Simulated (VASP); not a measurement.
The system is La2CdNiO5.

```
CELL_PARAMETERS angstrom
0.00000 5.82022 0.00000
3.75685 0.00000 0.00000
1.87842 2.91011 -5.71474
ATOMIC_POSITIONS crystal
Cd 0.00000 0.00000 0.00000
La 0.70230 0.20230 0.59540
La 0.29770 0.79770 0.40460
Ni 0.50000 0.50000 0.00000
O 0.11200 0.35600 0.28800
O 0.60000 0.35600 0.28800
O 0.88800 0.64400 0.71200
O 0.40000 0.64400 0.71200
O 0.50000 0.00000 0.00000
```

Base run:

| Item | Value |
| --- | --- |
| Program | VASP 6.6.1 |
| Functional | PBE |
| Potentials or basis | VASP PAW PBE potentials, release 64 (Cd, La, Ni, O) |
| Cutoff | 520 eV |
| k mesh | 5 × 5 × 5 |
| Occupations | fermi-dirac, width 0.064 eV |
| Spin | no spin polarisation |
| Hubbard terms | La f U = 4.0 eV |

Its results: band gap on the k mesh zero (bands 37 and 38 overlap by 1.01 eV); pressure 14.0 GPa; largest force 1.388 eV/Å.

Q: The run is repeated on the same cell with these changes: hubbard terms from La f U = 4.0 eV to none; further incar settings from ALGO = Normal; EDIFF = 1e-07; NBANDS = 47 to ALGO = Normal; EDIFF = 1e-06; NBANDS = 47. What comes out?

A: Band gap on the k mesh zero (bands 37 and 38 overlap by 1.00 eV); pressure 11.0 GPa; largest force 1.135 eV/Å.

Caveats: the cell stands under pressure; spin-orbit coupling is left out, which moves the levels of the heavy elements; the run has no spin polarisation; forces of over 1 eV/Å act on the atoms, so gaps and moduli don't describe the material at rest; U without spin polarisation on a metal has little footing (at least some runs); semilocal functionals often make such compounds metallic where correlation or magnetic order opens a gap, which also shifts bond lengths (at least some runs).

Wall time of the runs with 9 atoms in the input: PBE single point, 4.9 min; PBE+U single point, 6.1 min. They ran on one MPI rank of Intel Xeon Platinum 8488C (Sapphire Rapids). Launch command: `mpirun -np 1 vasp_std > vasp.out`. Each time covers all that its run computed. The hosts were shared, so the times are rough.
